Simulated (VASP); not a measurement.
# Ga (Fm-3m) in VASP: notebook

Ga is run at these levels: PBE; tasks: single point.

Program: VASP 6.6.1. These are calculated values, not measurements. Logs are shortened: lines on timing, memory, paths and dates and some standing lists are left out, and cuts for length are marked.

### 1 The cell of the first run

It takes space group Fm-3m (No. 225, cubic). The conventional cell has a = 4.149 Å, b = 4.149 Å, c = 4.149 Å, α = 90.00°, β = 90.00°, γ = 90.00°. Within 3.9 Å of Ga (site symmetry m-3m) lie 12 Ga at 2.93 Å.

### 2 Single point, PBE (volume scaled by 0.9405)

File INCAR:

```
  PREC = Accurate
  ENCUT = 520
  EDIFF = 1E-6
  ISMEAR = -1
  SIGMA = 0.05
  LREAL = False
  LASPH = True
  NELM = 80
  ALGO = Normal
  ISIF = 2
  LWAVE = False
  LCHARG = True
  GGA = PE
  LELF = True
  LVHAR = True
  NBANDS = 12
```

File KPOINTS:

```
Automatic mesh
0
Gamma
  17 17 17
```

File POSCAR:

```
Ga
1.0
    0.0000000000      2.0745588894      2.0745588894
    2.0745588894      0.0000000000      2.0745588894
    2.0745588894      2.0745588894      0.0000000000
Ga
1
Direct
    0.0000000000      0.0000000000      0.0000000000
```

Potentials or basis: VASP PAW PBE potentials, release 64 (Ga_d).

Run with:

```
cat potpaw_PBE.64/Ga_d/POTCAR > POTCAR
mpirun -np 1 vasp_std > vasp.out
```

OUTCAR:

```text
PREC = Accurate
   ENCUT = 520
   EDIFF = 1E-6
   ISMEAR = -1
   LREAL = False
   LASPH = True
   NELM = 80
   ISIF = 2
   GGA = PE

 ion  position               nearest neighbor table
   1  0.000  0.000  0.000-

  LATTYP: Found a face centered cubic cell.
 ALAT       =     4.1491177788

  Lattice vectors:

 A1 = (   0.0000000000,   2.0745588894,   2.0745588894)
 A2 = (   2.0745588894,   0.0000000000,   2.0745588894)
 A3 = (   2.0745588894,   2.0745588894,   0.0000000000)

Analysis of symmetry for initial positions (statically):
=====================================================================
 Subroutine PRICEL returns:
 Original cell was already a primitive cell.

 Routine SETGRP: Setting up the symmetry group for a
 face centered cubic supercell.

 Subroutine GETGRP returns: Found 48 space group operations
 (whereof 48 operations were pure point group operations)
 out of a pool of 48 trial point group operations.

The static configuration has the point symmetry O_h .

Analysis of symmetry for dynamics (positions and initial velocities):
=====================================================================
 Subroutine PRICEL returns:
 Original cell was already a primitive cell.

 Routine SETGRP: Setting up the symmetry group for a
 face centered cubic supercell.

 Subroutine GETGRP returns: Found 48 space group operations
 (whereof 48 operations were pure point group operations)
 out of a pool of 48 trial point group operations.

The dynamic configuration has the point symmetry O_h .

 Subroutine INISYM returns: Found 48 space group operations
 (whereof 48 operations are pure point group operations),
 and found     1 'primitive' translations

----------------------------------------------------------------------------------------

                                     Primitive cell

  volume of cell :      17.8570

  direct lattice vectors                    reciprocal lattice vectors
     0.000000000  2.074558889  2.074558889    -0.241015091  0.241015091  0.241015091
     2.074558889  0.000000000  2.074558889     0.241015091 -0.241015091  0.241015091
     2.074558889  2.074558889  0.000000000     0.241015091  0.241015091 -0.241015091

  length of vectors
     2.933869317  2.933869317  2.933869317     0.417450383  0.417450383  0.417450383

  position of ions in fractional coordinates (direct lattice)
     0.000000000  0.000000000  0.000000000

  ion indices of the primitive-cell ions
   primitive index   ion index
                 1           1

----------------------------------------------------------------------------------------

 KPOINTS: Automatic mesh

Automatic generation of k-mesh.
 Grid dimensions read from file:
 generate k-points for:   17   17   17

 Generating k-lattice:

  Cartesian coordinates                     Fractional coordinates (reciprocal lattice)
    -0.014177358  0.014177358  0.014177358     0.058823529  0.000000000  0.000000000
     0.014177358 -0.014177358  0.014177358     0.000000000  0.058823529  0.000000000
     0.014177358  0.014177358 -0.014177358     0.000000000  0.000000000  0.058823529

  Length of vectors
     0.024555905  0.024555905  0.024555905

  Shift w.r.t. Gamma in fractional coordinates (k-lattice)
     0.000000000  0.000000000  0.000000000

 Subroutine IBZKPT returns following result:
 ===========================================

 Found    165 irreducible k-points:

 Following reciprocal coordinates:
            Coordinates               Weight
  0.000000  0.000000  0.000000      1.000000
  0.058824  0.000000  0.000000      8.000000
  0.117647  0.000000  0.000000      8.000000
  0.176471  0.000000  0.000000      8.000000
  0.235294  0.000000  0.000000      8.000000
  0.294118  0.000000  0.000000      8.000000
[... 16 lines left out ...]
 -0.176471  0.058824  0.000000     24.000000
 -0.117647  0.058824  0.000000     24.000000
 [... further k-points ...]
   k-points           NKPTS =    165   k-points in BZ     NKDIM =    165   number of bands    NBANDS=     12
   number of dos      NEDOS =    301   number of ions     NIONS =      1
   total plane-waves  NPLWV =  13824
   dimension x,y,z NGX =    24 NGY =   24 NGZ =   24
   dimension x,y,z NGXF=    48 NGYF=   48 NGZF=   48
   ions per type =               1
   NGX,Y,Z   is equivalent  to a cutoff of  13.60, 13.60, 13.60 a.u.
   NGXF,Y,Z  is equivalent  to a cutoff of  27.20, 27.20, 27.20 a.u.
 SYSTEM =  unknown system
   PREC   = accura    normal or accurate (medium, high low for compatibility)
   ISTART =      0    job   : 0-new  1-cont  2-samecut
   ICHARG =      2    charge: 1-file 2-atom 10-const
   ISPIN  =      1    spin polarized calculation?
   LNONCOLLINEAR =      F non collinear calculations
   LSORBIT =      F    spin-orbit coupling
   LASPH  =      T    aspherical Exc in radial PAW
   ENCUT  =  520.0 eV  38.22 Ry    6.18 a.u.   5.46  5.46  5.46*2*pi/ulx,y,z
   NELM   =     80;   NELMIN=  2; NELMDL= -5     # of ELM steps
   EDIFF  = 0.1E-05   stopping-criterion for ELM
   LREAL  =      F    real-space projection
   EDIFFG = 0.1E-04   stopping-criterion for IOM
   NSW    =      0    number of steps for IOM
   IBRION =     -1    ionic relax: 0-MD 1-quasi-New 2-CG
   NFREE  =      0    steps in history (QN), initial steepest desc. (CG)
   ISIF   =      2    stress and relaxation
   ISYM   =      2    0-nonsym 1-usesym 2-fastsym
   POTIM  = 0.5000    time-step for ionic-motion
   TEBEG  =    0.0;   TEEND  =   0.0 temperature during run
   PSTRESS=    0.0 pullay stress
   NELECT =      13.0000    total number of electrons
   NUPDOWN=      -1.0000    fix difference up-down
   EMIN   =  10.00;   EMAX   =-10.00  energy-range for DOS
   EFERMI =   0.00;   METHOD = LEGACY
   ISMEAR =    -1;   SIGMA  =   0.05  broadening in eV -4-tet -1-fermi 0-gaus
   EFERMI_NEDOS =   21; number of points for ismear=-14 and -15
   IALGO  =     38    algorithm
   IMIX   =      4    mixing-type and parameters
     AMIX     =   0.40;   BMIX     =  1.00
     AMIX_MAG =   1.60;   BMIX_MAG =  1.00
  volume/ion in A,a.u.               =      17.86       120.50
  Fermi-wavevector in a.u.,A,eV,Ry     =   1.472720  2.783037 29.509733  2.168904
  Thomas-Fermi vector in A             =   2.587700
   LORBIT       =      0    0 simple, 1 ext, 2 COOP (PROOUT), +10 PAW based schemes
   GGA     = PE    functional components
[... 5 lines left out ...]
 non-spin polarized calculation
  energy-cutoff  :      520.00
  volume of cell :       17.86
 maximum number of plane-waves:       531
 NGX is ok and might be reduce to    24
   NGX = 11   NGY = 11   NGZ = 11

 number of electron      12.9999991 magnetization

 Free energy of the ion-electron system (eV)
  ---------------------------------------------------
  ext. energy  EPLUGINS =         0.00000000
  ---------------------------------------------------
  free energy    TOTEN  =        -2.87637835 eV

  energy without entropy =       -2.87352730  energy(sigma->0) =       -2.87495282

 E-fermi :   6.1007     XC(G=0): -11.2968

 val. band max:        6.0470094302   @ k =   0.3529   0.0000   0.0000
 cond. band min:       6.1317936085   @ k =  -0.2941   0.4706   0.2353
 fundamental gap:      0.0847841782
 Fermi energy:         6.1007116265

 k-point     1 :       0.0000    0.0000    0.0000
  band No.  band energies     occupation
      1      -8.8702      2.00000
      2      -8.8702      2.00000
      3      -8.8702      2.00000
      4      -8.7317      2.00000
      5      -8.7317      2.00000
      6      -5.3920      2.00000
      7      18.9256      0.00000
      8      18.9256      0.00000
      9      18.9256      0.00000
     10      22.2207      0.00000
     11      22.6628      0.00000
     12      22.6628      0.00000

 k-point     2 :       0.0588    0.0000    0.0000
  band No.  band energies     occupation
      1      -8.8717      2.00000
      2      -8.8654      2.00000
      3      -8.8654      2.00000
      4      -8.7326      2.00000
      5      -8.7326      2.00000
      6      -5.2995      2.00000
      7      17.6816      0.00000
      8      18.7107      0.00000
      9      18.7108      0.00000
     10      21.3975      0.00000
     11      23.0117      0.00000
     12      23.0117      0.00000

 k-point     3 :       0.1176    0.0000    0.0000
  band No.  band energies     occupation
      1      -8.8770      2.00000
      2      -8.8532      2.00000
      3      -8.8532      2.00000
      4      -8.7332      2.00000
      5      -8.7332      2.00000
      6      -5.0205      2.00000
      7      15.3176      0.00000
      8      18.2370      0.00000
      9      18.2371      0.00000
     10      21.0627      0.00000
     11      23.8329      0.00000
     12      23.8330      0.00000
[... 286 lines left out ...]
 k-point    23 :      -0.1765    0.0588    0.0000
  band No.  band energies     occupation
      1      -8.8920      2.00000
      2      -8.8357      2.00000
      3      -8.8331      2.00000
      4      -8.7413      2.00000
      5      -8.7101      2.00000
      6      -4.2698      2.00000
      7      12.0902      0.00000
      8      15.8283      0.00000
      9      18.4982      0.00000
     10      21.3126      0.00000
     11      23.3668      0.00000
     12      23.8853      0.00000

 k-point    24 :      -0.1176    0.0588    0.0000
  band No.  band energies     occupation
      1      -8.8820      2.00000
      2      -8.8457      2.00000
      3      -8.8428      2.00000
      4      -8.7443      2.00000
      5      -8.7227      2.00000
      6      -4.8026      2.00000
      7      14.5458      0.00000
      8      16.3520      0.00000
      9      18.9150      0.00000
     10      21.3515      0.00000
     11      23.3350      0.00000
     12      24.8305      0.00000

 [... further k-points ...]

------------------------ aborting loop because EDIFF is reached ----------------------------------------

  FORCE on cell =-STRESS in cart. coord.  units (eV):
  Direction    XX          YY          ZZ          XY          YZ          ZX
  --------------------------------------------------------------------------------------
  -------------------------------------------------------------------------------------
  Total        0.3800880      0.3800880      0.3800880     -0.0000000      0.0000000     -0.0000000
  in kB       34.1026007     34.1026007     34.1026007     -0.0000000      0.0000000     -0.0000000
  external PRESSURE =      34.1026007 kB  Pullay stress =       0.0000000 kB

 VOLUME and BASIS-vectors are now :
 -----------------------------------------------------------------------------
  energy-cutoff  :      520.00
  volume of cell :       17.86
      direct lattice vectors                 reciprocal lattice vectors
     0.000000000  2.074558889  2.074558889    -0.241015091  0.241015091  0.241015091
     2.074558889  0.000000000  2.074558889     0.241015091 -0.241015091  0.241015091
     2.074558889  2.074558889  0.000000000     0.241015091  0.241015091 -0.241015091

 POSITION                                       TOTAL-FORCE (eV/Angst)
 -----------------------------------------------------------------------------------
      0.00000      0.00000      0.00000         0.000000      0.000000     -0.000000
 -----------------------------------------------------------------------------------
    total drift:                                0.000000      0.000000     -0.000000

  FREE ENERGIE OF THE ION-ELECTRON SYSTEM (eV)
  ---------------------------------------------------
  free  energy   TOTEN  =        -2.8763783467 eV

  energy  without entropy=       -2.8735273002  energy(sigma->0) =       -2.87495282
```

Wall time 20 s (1 thread of Intel Xeon Platinum 8488C (Sapphire Rapids), shared host); peak memory 0.16 GiB.

What came out:

| Item | Value |
| --- | --- |
| Free energy | -2.8764 eV |
| Pressure | 3.4 GPa |

Levels at points of the mesh, in eV from the Fermi level:
```csv
k point,band 3,band 4,band 5,band 6,band 7,band 8,band 9,band 10
"(0.00, 0.00, 0.00)",-14.97,-14.83,-14.83,-11.49,12.82,12.82,12.82,16.12
```

[end of part 1 of 2]
